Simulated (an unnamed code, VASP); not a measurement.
**Two plane-wave programs on Ag2O**

POSCAR

```
Ag2O
1.0
    4.7081736522      0.0000000000      0.0000000000
    0.0000000000      4.7081736522      0.0000000000
    0.0000000000      0.0000000000      4.7081736522
Ag O
4 2
Direct
    0.2500000000      0.2500000000      0.2500000000
    0.2500000000      0.7500000000      0.7500000000
    0.7500000000      0.7500000000      0.2500000000
    0.7500000000      0.2500000000      0.7500000000
    0.0000000000      0.0000000000      0.0000000000
    0.5000000000      0.5000000000      0.5000000000
```

The input INCAR.step1:

```
SYSTEM = Ag2O
PREC = Accurate
ENCUT = 660
ISMEAR = 0
SIGMA = 0.01
LREAL = .False.
LASPH = .True.
NELM = 120
NBANDS = 37
GGA = PE
ALGO = Normal
EDIFF = 1E-5
LWAVE = .True.
LCHARG = .False.
GGA_COMPAT = .False.
```

File INCAR.step2:

```
SYSTEM = Ag2O
PREC = Accurate
ENCUT = 660
EDIFF = 1E-6
ISMEAR = 0
SIGMA = 0.01
LREAL = .False.
LASPH = .True.
NELM = 120
ALGO = Normal
ISIF = 2
LWAVE = .False.
LCHARG = .True.
METAGGA = R2SCAN
LMIXTAU = .True.
LELF = .True.
LVHAR = .True.
NBANDS = 37
ISTART = 1
GGA_COMPAT = .False.
```

Contents of KPOINTS:

```
Automatic mesh
0
Gamma
  8 8 8
  0 0 0
```

Input for the unnamed code:

```yaml
crystal:
  lattice:
    - [4.7081736522, 0.0, 0.0]
    - [0.0, 4.7081736522, 0.0]
    - [0.0, 0.0, 4.7081736522]
  atoms:
    - { symbol: Ag, position: [0.25, 0.25, 0.25] }
    - { symbol: Ag, position: [0.25, 0.75, 0.75] }
    - { symbol: Ag, position: [0.75, 0.75, 0.25] }
    - { symbol: Ag, position: [0.75, 0.25, 0.75] }
    - { symbol: O, position: [0.0, 0.0, 0.0] }
    - { symbol: O, position: [0.5, 0.5, 0.5] }
basis:
  ecutwfc: 500
kpoints:
  mp_grid: { grid: [8, 8, 8] }
hamiltonian:
  xc: r2scan
scf:
  occupations: { method: gaussian, width: 0.01 }
output:
  forces: true
  stress: true
  eigenvalues: true
  write_density: true
  write_potential: true
  elf: true
  volumetric_format: npy
```

Alike in both runs: task single point; functional r2SCAN; k mesh 8 × 8 × 8; occupations gaussian, width 0.01 eV; no spin polarisation.

```csv
,VASP,unnamed code
version,VASP 6.6.1,unnamed code
potentials or method,"VASP PAW PBE potentials, release 64 (Ag, O)","scalar-relativistic, plane waves, PAW"
plane-wave cutoff (eV),660,500
valence electrons in the cell,56,88
```

VASP gave:

```
gap on the k mesh at the Fermi level (eV) : 0.28
least direct gap on the mesh (eV)         : 0.28
pressure (GPa)                            : 2.6
```

Problem. Which values does the unnamed code return?

Solution. gap on the k mesh at the Fermi level (eV): 0.29; least direct gap on the mesh (eV): 0.29; pressure (GPa): 2.8.

VASP's potentials were made for PBE, not for r2SCAN. The functional is the same, so the differences come from potentials, cutoffs and numerics. VASP's potentials hold 56 valence electrons a cell and the unnamed code's 88, so a difference there can come from the potentials and not from the codes.

How long it took:

- unnamed code: 17 s of wall time on 2 threads of an Arm Neoverse V1, started by `dft run input.yaml --threads 2 --pin off --max-ram 5120MiB --backend cpu --events-out ev --progress --plain --runs-dir out`.

Each run was timed once on a shared host, so it is rough. A time includes anything else that the run computed. The unnamed code was a development build. These times show the scale of the cost.
